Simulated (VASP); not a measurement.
# GaN in VASP: single point with PBEsol

Aim: the single point of GaN with PBEsol.

All numbers are computed with VASP 6.6.1; they aren't measurements. Logs are shortened: lines on timing, memory, paths and dates and some standing lists are left out, and cuts for length are marked.

## Step 1: The cell of the first run

The cell holds a slab with vacuum, 2 atoms: a = 3.239 Å, b = 3.239 Å, c = 21.560 Å, α = 90.00°, β = 90.00°, γ = 120.00°.

## Step 2: Single point, PBEsol

File INCAR:

```
ALGO = Normal ; DIPOL = 0.5 0.5 0.654
EDIFF = 1E-6 ; ENCUT = 520
GGA = PS ; GGA_COMPAT = False
IDIPOL = 3 ; ISIF = 2
ISMEAR = 0 ; LASPH = True
LCHARG = True ; LDIPOL = True
LELF = True ; LREAL = False
LVACPOTAV = True ; LVHAR = True
LWAVE = False ; NBANDS = 16
NELM = 120 ; NELMDL = -8
PREC = Accurate ; SIGMA = 0.04
```

File KPOINTS:

```
k-points
0
Gamma
  12 12 1
```

File POSCAR:

```
GaN
1.0
    3.2387060409      0.0000000000      0.0000000000
   -1.6193530205      2.8048017068      0.0000000000
    0.0000000000      0.0000000000     21.5600000000
Ga N
1 1
Direct
    0.3333333333      0.6666666667      0.6542372117
    0.0000000000      0.0000000000      0.6546240113
```

Potentials or basis: VASP PAW PBE potentials, release 64 (Ga_d, N).

Command:

```sh
$ cat potpaw_PBE.64/Ga_d/POTCAR potpaw_PBE.64/N/POTCAR > POTCAR
$ mpirun -np 1 vasp_std > vasp.out
```

OUTCAR:

```text
EDIFF = 1E-6
   ENCUT = 520
   GGA = PS
   ISIF = 2
   ISMEAR = 0
   LASPH = True
   LREAL = False
   NELM = 120
   NELMDL = -8
   PREC = Accurate

 ion  position               nearest neighbor table
   1  0.333  0.667  0.654-   2 1.87   2 1.87   2 1.87
   2  0.000  0.000  0.655-   1 1.87   1 1.87   1 1.87

  LATTYP: Found a hexagonal cell.
 ALAT       =     3.2387060409
 C/A-ratio  =     6.6569795862

  Lattice vectors:

 A1 = (   3.2387060409,   0.0000000000,   0.0000000000)
 A2 = (  -1.6193530205,   2.8048017068,   0.0000000000)
 A3 = (   0.0000000000,   0.0000000000,  21.5600000000)

Analysis of symmetry for initial positions (statically):
=====================================================================
 Subroutine PRICEL returns:
 Original cell was already a primitive cell.

 Routine SETGRP: Setting up the symmetry group for a
 hexagonal supercell.

 Subroutine GETGRP returns: Found  6 space group operations
 (whereof  6 operations were pure point group operations)
 out of a pool of 24 trial point group operations.

The static configuration has the point symmetry C_3v.

Analysis of symmetry for dynamics (positions and initial velocities):
=====================================================================
 Subroutine PRICEL returns:
 Original cell was already a primitive cell.

 Routine SETGRP: Setting up the symmetry group for a
 hexagonal supercell.

 Subroutine GETGRP returns: Found  6 space group operations
 (whereof  6 operations were pure point group operations)
 out of a pool of 24 trial point group operations.

The dynamic configuration has the point symmetry C_3v.

 Subroutine INISYM returns: Found  6 space group operations
 (whereof  6 operations are pure point group operations),
 and found     1 'primitive' translations

----------------------------------------------------------------------------------------

                                     Primitive cell

  volume of cell :     195.8495

  direct lattice vectors                    reciprocal lattice vectors
     3.238706041  0.000000000  0.000000000     0.308765287  0.178265722  0.000000000
    -1.619353020  2.804801707  0.000000000     0.000000000  0.356531443  0.000000000
     0.000000000  0.000000000 21.560000000     0.000000000  0.000000000  0.046382189

  length of vectors
     3.238706041  3.238706041 21.560000000     0.356531443  0.356531443  0.046382189

  position of ions in fractional coordinates (direct lattice)
     0.333333333  0.666666667  0.654237212
     0.000000000  0.000000000  0.654624011

  ion indices of the primitive-cell ions
   primitive index   ion index
                 1           1
                 2           2

----------------------------------------------------------------------------------------

 KPOINTS: k-points

Automatic generation of k-mesh.
 Grid dimensions read from file:
 generate k-points for:   12   12    1

 Generating k-lattice:

  Cartesian coordinates                     Fractional coordinates (reciprocal lattice)
     0.025730441  0.014855477  0.000000000     0.083333333 -0.000000000  0.000000000
     0.000000000  0.029710954  0.000000000     0.000000000  0.083333333  0.000000000
     0.000000000  0.000000000  0.046382189     0.000000000  0.000000000  1.000000000

  Length of vectors
     0.029710954  0.029710954  0.046382189

  Shift w.r.t. Gamma in fractional coordinates (k-lattice)
     0.000000000  0.000000000  0.000000000

 Subroutine IBZKPT returns following result:
 ===========================================

 Found     19 irreducible k-points:

 Following reciprocal coordinates:
            Coordinates               Weight
  0.000000  0.000000  0.000000      1.000000
  0.083333 -0.000000  0.000000      6.000000
  0.166667 -0.000000  0.000000      6.000000
  0.250000  0.000000  0.000000      6.000000
  0.333333  0.000000  0.000000      6.000000
  0.416667  0.000000  0.000000      6.000000
[... 11 lines left out ...]
  0.333333  0.250000  0.000000     12.000000
  0.333333  0.333333  0.000000      2.000000
   k-points           NKPTS =     19   k-points in BZ     NKDIM =     19   number of bands    NBANDS=     16
   number of dos      NEDOS =    301   number of ions     NIONS =      2
   total plane-waves  NPLWV =  92160
   dimension x,y,z NGX =    24 NGY =   24 NGZ =  160
   dimension x,y,z NGXF=    48 NGYF=   48 NGZF=  320
   ions per type =               1   1
   NGX,Y,Z   is equivalent  to a cutoff of  12.32, 12.32, 12.34 a.u.
   NGXF,Y,Z  is equivalent  to a cutoff of  24.64, 24.64, 24.67 a.u.
 SYSTEM =  unknown system
   PREC   = accura    normal or accurate (medium, high low for compatibility)
   ISTART =      0    job   : 0-new  1-cont  2-samecut
   ICHARG =      2    charge: 1-file 2-atom 10-const
   ISPIN  =      1    spin polarized calculation?
   LNONCOLLINEAR =      F non collinear calculations
   LSORBIT =      F    spin-orbit coupling
   LASPH  =      T    aspherical Exc in radial PAW
   ENCUT  =  520.0 eV  38.22 Ry    6.18 a.u.   6.02  6.02 40.09*2*pi/ulx,y,z
   NELM   =    120;   NELMIN=  2; NELMDL= -8     # of ELM steps
   EDIFF  = 0.1E-05   stopping-criterion for ELM
   LREAL  =      F    real-space projection
   EDIFFG = 0.1E-04   stopping-criterion for IOM
   NSW    =      0    number of steps for IOM
   IBRION =     -1    ionic relax: 0-MD 1-quasi-New 2-CG
   NFREE  =      0    steps in history (QN), initial steepest desc. (CG)
   ISIF   =      2    stress and relaxation
   ISYM   =      2    0-nonsym 1-usesym 2-fastsym
   POTIM  = 0.5000    time-step for ionic-motion
   TEBEG  =    0.0;   TEEND  =   0.0 temperature during run
   PSTRESS=    0.0 pullay stress
   NELECT =      18.0000    total number of electrons
   NUPDOWN=      -1.0000    fix difference up-down
   EMIN   =  10.00;   EMAX   =-10.00  energy-range for DOS
   EFERMI =   0.00;   METHOD = LEGACY
   ISMEAR =     0;   SIGMA  =   0.04  broadening in eV -4-tet -1-fermi 0-gaus
   EFERMI_NEDOS =   21; number of points for ismear=-14 and -15
   IALGO  =     38    algorithm
   IMIX   =      4    mixing-type and parameters
     AMIX     =   0.40;   BMIX     =  1.00
     AMIX_MAG =   1.60;   BMIX_MAG =  1.00
  volume/ion in A,a.u.               =      97.92       660.83
  Fermi-wavevector in a.u.,A,eV,Ry     =   0.738797  1.396123  7.426336  0.545820
  Thomas-Fermi vector in A             =   1.832805
   LORBIT       =      0    0 simple, 1 ext, 2 COOP (PROOUT), +10 PAW based schemes
   GGA     = PS    functional components
   LHFCALC =     F    Hartree Fock is set to
   AEXX    =    0.0000 exact exchange contribution
   IVDW    =     0    specifies the selected vdW correction
   LEPSILON=     F    determine dielectric tensor
   LRPA    =     F    only Hartree local field effects (RPA)
 non-spin polarized calculation
 Gauss-broadening in eV      SIGMA  =   0.04
  energy-cutoff  :      520.00
  volume of cell :      195.85
 maximum number of plane-waves:      5352
   NGX = 13   NGY = 13   NGZ = 81

 dipolmoment           0.000000      0.000000     -0.000000 electrons x Angstroem

 number of electron      17.9999984 magnetization

 dipolmoment           0.000000      0.000000      0.002381 electrons x Angstroem

 Free energy of the ion-electron system (eV)
  ---------------------------------------------------
  ext. energy  EPLUGINS =         0.00000000
  ---------------------------------------------------
  free energy    TOTEN  =       -12.21842372 eV

  energy without entropy =      -12.21842372  energy(sigma->0) =      -12.21842372

 E-fermi :  -3.9652     XC(G=0):  -2.0387

 val. band max:       -4.2041335541   @ k =   0.3333   0.3333   0.0000
 cond. band min:      -2.1880418494   @ k =   0.0000   0.0000   0.0000
 fundamental gap:      2.0160917047
 Fermi energy:        -3.9652069844

 k-point     1 :       0.0000    0.0000    0.0000
  band No.  band energies     occupation
      1     -19.3601      2.00000
      2     -17.5829      2.00000
      3     -17.5828      2.00000
      4     -17.3625      2.00000
      5     -17.3625      2.00000
      6     -16.6669      2.00000
[... 8 lines left out ...]
     15       2.8845      0.00000
     16       3.1958      0.00000

 k-point     2 :       0.0833   -0.0000    0.0000
  band No.  band energies     occupation
      1     -19.3098      2.00000
      2     -17.5870      2.00000
      3     -17.5646      2.00000
      4     -17.3703      2.00000
      5     -17.3636      2.00000
      6     -16.6285      2.00000
[... 8 lines left out ...]
     15       3.0320      0.00000
     16       3.2598      0.00000

 k-point     3 :       0.1667   -0.0000    0.0000
  band No.  band energies     occupation
      1     -19.1767      2.00000
      2     -17.5924      2.00000
      3     -17.5140      2.00000
      4     -17.3915      2.00000
      5     -17.3668      2.00000
      6     -16.5081      2.00000
[... 8 lines left out ...]
     15       3.4419      0.00000
     16       3.4557      0.00000

 k-point     4 :       0.2500    0.0000    0.0000
  band No.  band energies     occupation
      1     -19.0107      2.00000
      2     -17.5847      2.00000
      3     -17.4432      2.00000
      4     -17.4197      2.00000
      5     -17.3711      2.00000
      6     -16.2915      2.00000
[... 8 lines left out ...]
     15       3.8243      0.00000
     16       3.9302      0.00000

 k-point     5 :       0.3333    0.0000    0.0000
  band No.  band energies     occupation
      1     -18.8709      2.00000
      2     -17.5598      2.00000
      3     -17.4473      2.00000
      4     -17.3761      2.00000
      5     -17.3694      2.00000
      6     -15.9784      2.00000
[... 8 lines left out ...]
     15       4.3936      0.00000
     16       4.4915      0.00000

 k-point     6 :       0.4167    0.0000    0.0000
  band No.  band energies     occupation
      1     -18.7892      2.00000
      2     -17.5321      2.00000
      3     -17.4670      2.00000
      4     -17.3787      2.00000
      5     -17.3151      2.00000
      6     -15.6469      2.00000
[... 8 lines left out ...]
     15       5.1564      0.00000
     16       5.3816      0.00000

 k-point     7 :       0.5000    0.0000    0.0000
  band No.  band energies     occupation
      1     -18.7639      2.00000
      2     -17.5204      2.00000
      3     -17.4741      2.00000
      4     -17.3798      2.00000
      5     -17.2947      2.00000
      6     -15.4915      2.00000
[... 8 lines left out ...]
     15       5.9589      0.00000
     16       6.0603      0.00000

 k-point     8 :       0.0833    0.0833    0.0000
  band No.  band energies     occupation
      1     -19.2180      2.00000
      2     -17.5933      2.00000
      3     -17.5289      2.00000
      4     -17.3845      2.00000
      5     -17.3661      2.00000
      6     -16.5489      2.00000
[... 8 lines left out ...]
     15       3.3205      0.00000
     16       3.3873      0.00000

 k-point     9 :       0.1667    0.0833    0.0000
  band No.  band energies     occupation
      1     -19.0681      2.00000
      2     -17.5953      2.00000
      3     -17.4662      2.00000
      4     -17.4083      2.00000
      5     -17.3707      2.00000
      6     -16.3780      2.00000
[... 8 lines left out ...]
     15       3.6676      0.00000
     16       3.8371      0.00000
[... 77 lines left out ...]
 k-point    14 :       0.2500    0.1667    0.0000
  band No.  band energies     occupation
      1     -18.8152      2.00000
      2     -17.5815      2.00000
      3     -17.4484      2.00000
      4     -17.3859      2.00000
      5     -17.3453      2.00000
      6     -15.8142      2.00000
[... 8 lines left out ...]
     15       4.5094      0.00000
     16       4.8273      0.00000

 k-point    15 :       0.3333    0.1667    0.0000
  band No.  band energies     occupation
      1     -18.7432      2.00000
      2     -17.5619      2.00000
      3     -17.4620      2.00000
      4     -17.3920      2.00000
      5     -17.3107      2.00000
      6     -15.4830      2.00000
[... 8 lines left out ...]
     15       5.4254      0.00000
     16       5.5800      0.00000

 k-point    16 :       0.4167    0.1667    0.0000
  band No.  band energies     occupation
      1     -18.7201      2.00000
      2     -17.5524      2.00000
      3     -17.4668      2.00000
      4     -17.3943      2.00000
      5     -17.2995      2.00000
      6     -15.3337      2.00000
[... 8 lines left out ...]
     15       6.3336      0.00000
     16       6.3805      0.00000

 k-point    17 :       0.2500    0.2500    0.0000
  band No.  band energies     occupation
      1     -18.7360      2.00000
      2     -17.5769      2.00000
      3     -17.4569      2.00000
      4     -17.3971      2.00000
      5     -17.3149      2.00000
      6     -15.4804      2.00000
[... 8 lines left out ...]
     15       5.3073      0.00000
     16       5.4760      0.00000

 k-point    18 :       0.3333    0.2500    0.0000
  band No.  band energies     occupation
      1     -18.6941      2.00000
      2     -17.5704      2.00000
      3     -17.4603      2.00000
      4     -17.4050      2.00000
      5     -17.3034      2.00000
      6     -15.2398      2.00000
[... 8 lines left out ...]
     15       6.2331      0.00000
     16       6.3146      0.00000

 k-point    19 :       0.3333    0.3333    0.0000
  band No.  band energies     occupation
      1     -18.6758      2.00000
      2     -17.5738      2.00000
      3     -17.4579      2.00000
      4     -17.4115      2.00000
      5     -17.3028      2.00000
      6     -15.1416      2.00000
[... 8 lines left out ...]
     15       6.9908      0.00000
     16       7.3103      0.00000

------------------------ aborting loop because EDIFF is reached ----------------------------------------

  FORCE on cell =-STRESS in cart. coord.  units (eV):
  Direction    XX          YY          ZZ          XY          YZ          ZX
  --------------------------------------------------------------------------------------
  -------------------------------------------------------------------------------------
  Total       -1.9714535     -1.9714535     -0.0137951      0.0000000     -0.0000000      0.0000000
  in kB      -16.1277829    -16.1277829     -0.1128526      0.0000000     -0.0000000      0.0000000
  external PRESSURE =     -10.7894728 kB  Pullay stress =       0.0000000 kB

 VOLUME and BASIS-vectors are now :
 -----------------------------------------------------------------------------
  energy-cutoff  :      520.00
  volume of cell :      195.85
      direct lattice vectors                 reciprocal lattice vectors
     3.238706041  0.000000000  0.000000000     0.308765287  0.178265722  0.000000000
    -1.619353020  2.804801707  0.000000000     0.000000000  0.356531443  0.000000000
     0.000000000  0.000000000 21.560000000     0.000000000  0.000000000  0.046382189

 POSITION                                       TOTAL-FORCE (eV/Angst)
 -----------------------------------------------------------------------------------
     -0.00000      1.86987     14.10535        -0.000000      0.000000      0.033015
      0.00000      0.00000     14.11369         0.000000      0.000000     -0.033015
 -----------------------------------------------------------------------------------
    total drift:                               -0.000006      0.000004     -0.001713

  FREE ENERGIE OF THE ION-ELECTRON SYSTEM (eV)
  ---------------------------------------------------
  free  energy   TOTEN  =       -12.2184237208 eV

  energy  without entropy=      -12.2184237208  energy(sigma->0) =      -12.21842372

 vacuum level on the upper side and lower side of the slab         1.227         1.179
```

Wall time 93 s (1 thread of Intel Xeon (Emerald Rapids), shared host); peak memory 0.31 GiB.

Results:

| Property | Result |
| --- | --- |
| Free energy | -12.2184 eV |
| Largest force | 0.033 eV/Å |
| Band gap on the k mesh | 2.02 eV (least direct gap 2.40 eV) |

Forces on the atoms (eV/Å):
```
Ga   0.000  0.000  0.033
N    0.000  0.000 -0.033
```

Caveat: the PAW data sets were made with another functional, which shifts forces and pressure a little.
